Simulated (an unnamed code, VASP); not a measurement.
One calculation of Al3Au, two programs

```
CELL_PARAMETERS angstrom
-2.02533 2.02533 4.05660
2.02533 -2.02533 4.05660
2.02533 2.02533 -4.05660
ATOMIC_POSITIONS crystal
Au 0.00000 0.00000 0.00000
Al 0.50000 0.50000 0.00000
Al 0.25000 0.75000 0.50000
Al 0.75000 0.25000 0.50000
```

Alike in both runs: functional r2SCAN; k mesh 9 × 9 × 9; occupations fermi-dirac, width 0.05 eV; non-collinear spin, spin-orbit coupling.

```csv
,VASP,unnamed code
version,VASP 6.6.1,unnamed code
potentials or method,"VASP PAW PBE potentials, release 64 (Au, Al)",unnamed-code PAW
plane-wave cutoff (eV),520,500
valence electrons in the cell,20,28
task,single point,band structure
```

|  | VASP | unnamed code | unnamed code less VASP |
| --- | --- | --- | --- |
| pressure (GPa) | -3.5 | -3.4 | +0.12 |
| traceless stress, the component that is largest in VASP (GPa) | -0.12 | -0.14 | -0.017 |

VASP's potentials were made for PBE, not for r2SCAN. The functional is the same, so the differences come from potentials, cutoffs and numerics. VASP's potentials hold 20 valence electrons a cell and the unnamed code's 28, so a difference there can come from the potentials and not from the codes.

Cost of the runs:

- unnamed code: 72 s of wall time on 2 threads of an Arm Neoverse V2, started by `dft run input.yaml --threads 2 --pin off --max-ram 5632MiB --backend cpu --events-out ev --progress --plain --runs-dir out`.

Each time is that of a single run on a shared host, so it is rough. A run may also have computed things that aren't shown. The unnamed code was a development build.
